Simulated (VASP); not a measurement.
Runs of VASP 6.6.1 on MnGa3. The structure is that of space group Fm-3m (No. 225), or close to it. The cells are those of the table. 

```csv
cell,further INCAR settings,gap on the mesh (eV),pressure (GPa)
"a = 4.852 Å, angles 60.0°, 4 atoms",ALGO = Fast; EDIFF = 1e-07; NBANDS = 34,none,(a)
"a = 4.466 Å, angles 60.0°, 4 atoms",ALGO = Fast; EDIFF = 1e-06; NBANDS = 34,none,-4.0
"a = 4.652 Å, angles 60.0°, 4 atoms",ALGO = Fast; EDIFF = 1e-06; NBANDS = 34,none,-10.2
"a = 4.529 Å, angles 60.0°, 4 atoms",ALGO = Fast; EDIFF = 1e-06; NBANDS = 34,none,(b)
"a = 4.366 Å, angles 60.0°, 4 atoms",ALGO = Fast; EDIFF = 1e-06; NBANDS = 34,none,1.8
```

Alike in all rows: task single point; level PBE; potentials or basis VASP PAW PBE potentials, release 64 (Ga_d, Mn_pv); no spin polarisation; k mesh 12 × 12 × 12; cutoff (eV) 520; smearing gaussian 0.1 eV.

Task: Fill in the values left out.

Result: (a) -12.8; (b) -6.6.

Caveats: the run has no spin polarisation; the cell stands under tension (at least some runs).

A k mesh can miss the band edges, and the runs leave out spin-orbit coupling on Ga.

A gap of «none» marks levels without a gap at the run's occupations.

Time and hardware: 5 timed runs behind this (PBE single point; inputs of 4 atoms) needed 56 s to 2.4 min of wall time each (median 92 s), on one MPI rank of Intel Xeon 6975P-C (Granite Rapids). Launch command: `mpirun -np 1 vasp_std > vasp.out`. The hosts were shared with other jobs, which can slow a run.
